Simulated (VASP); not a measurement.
Write the native input for VASP 6.6.1 that does the following.

```yaml
Task: relaxation of cell and atoms
Functional: PBE
Potentials_or_basis: VASP PAW PBE potentials, release 64 (Sc_sv, In_d, Rh_pv)
Cutoff: 500 eV
k_mesh: 12 × 12 × 8
Occupations: gaussian, width 0.1 eV
Spin: no spin polarisation
Dipole_correction: no
Further_INCAR_settings: ALGO = Normal; EDIFF = 1e-07; IBRION = 2; EDIFFG = -0.01; NSW = 100; ISIF = 3
```

The structure of ScIn3Rh lies in POSCAR:

```
ScIn3Rh
1.0
    5.7266653674      0.0000000000      0.0000000000
   -2.8633326837      4.9594376871      0.0000000000
    0.0000000000      0.0000000000      4.8951340374
Sc In Rh
1 3 1
Direct
    0.0000000000      0.0000000000      0.5000000000
    0.5000000000      0.0000000000      0.0000000000
    0.0000000000      0.5000000000      0.0000000000
    0.5000000000      0.5000000000      0.0000000000
    0.0000000000      0.0000000000      0.0000000000
```

The cell was generated, and may not be a known phase.

The input as run:

INCAR

```
PREC = Accurate ; ENCUT = 500
EDIFF = 1E-7 ; ISMEAR = 0
SIGMA = 0.1 ; LREAL = False
LASPH = True ; NELM = 120
ALGO = Normal ; ISIF = 3
LWAVE = False ; LCHARG = False
GGA = PE ; IBRION = 2
NSW = 100 ; EDIFFG = -0.01
GGA_COMPAT = False ; NELMIN = 4
```

KPOINTS

```
regular mesh
0
Gamma
  12 12 8
```

Potentials or basis: VASP PAW PBE potentials, release 64 (Sc_sv, In_d, Rh_pv).

The run is started by

```bash
$ cat potpaw_PBE.64/Sc_sv/POTCAR potpaw_PBE.64/In_d/POTCAR potpaw_PBE.64/Rh_pv/POTCAR > POTCAR
$ mpirun -np 1 vasp_std > vasp.out
```

Results of the run:

The relaxed volume is 27.69 Å³/atom. The relaxed cell is a = 5.732 Å, b = 5.732 Å, c = 4.866 Å, α = 90.00°, β = 90.00°, γ = 120.00° and the space group after relaxing (to 0.1 Å) is P6/mmm (No. 191). The energy gained by relaxing is 0.3 meV/atom and the ionic steps are 3. The pressure after relaxing is 0.0 GPa and the band gap on the k mesh is zero (an odd number of electrons rules out a gap without spin polarisation).

Caveat: spin-orbit coupling is left out, which moves the levels of the heavy elements.

Run time: 22 min on 1 thread of Oxide Virtual Turin-like Processor, on a shared host, peak memory 0.54 GiB.
